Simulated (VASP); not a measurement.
TaBeS3, 5 atoms in the cell. The structure is cubic, space group Pm-3m (No. 221). Conventional cell: a = 4.251 Å, b = 4.251 Å, c = 4.251 Å, α = 90.00°, β = 90.00°, γ = 90.00°. Ta (site symmetry m-3m) has 12 S at 3.01 Å and 8 Be at 3.68 Å within 4.0 Å. Within 2.8 Å of Be (site symmetry m-3m) lie 6 S at 2.13 Å. S (site symmetry 4/mmm) has 2 Be at 2.13 Å within 2.8 Å. 

| Item | Value |
| --- | --- |
| Program | VASP 6.6.1 |
| Task | single point |
| Functional | PBE |
| Potentials or basis | VASP PAW PBE potentials, release 64 (Ta_pv, Be, S) |
| Cutoff | 520 eV |
| k mesh | 10 × 10 × 10 |
| Occupations | gaussian, width 0.1 eV |
| Spin | collinear spin |
| Starting moments | [1.1, 0.0, 0.0, 0.0, 0.0] μB |
| Dipole correction | no |
| Further INCAR settings | ALGO = Normal; EDIFF = 1e-06; NBANDS = 28 |

Potentials or basis: VASP PAW PBE potentials, release 64 (Ta_pv, Be, S).

The run is started by

```bash
$ cat potpaw_PBE.64/Ta_pv/POTCAR potpaw_PBE.64/Be/POTCAR potpaw_PBE.64/S/POTCAR > POTCAR
$ mpirun -np 1 vasp_std > vasp.out
```

Hardware: 1 thread of Intel(R) Xeon(R) Platinum 8124M CPU @ 3.00GHz (Skylake/Cascade Lake) (shared host).

Task: Estimate the wall time of this run.

Result: Wall time 2.7 min on 1 thread of Intel(R) Xeon(R) Platinum 8124M CPU @ 3.00GHz (Skylake/Cascade Lake), with other jobs on the host, peak memory 0.33 GiB. Counts: scf iterations 21, k points 56.
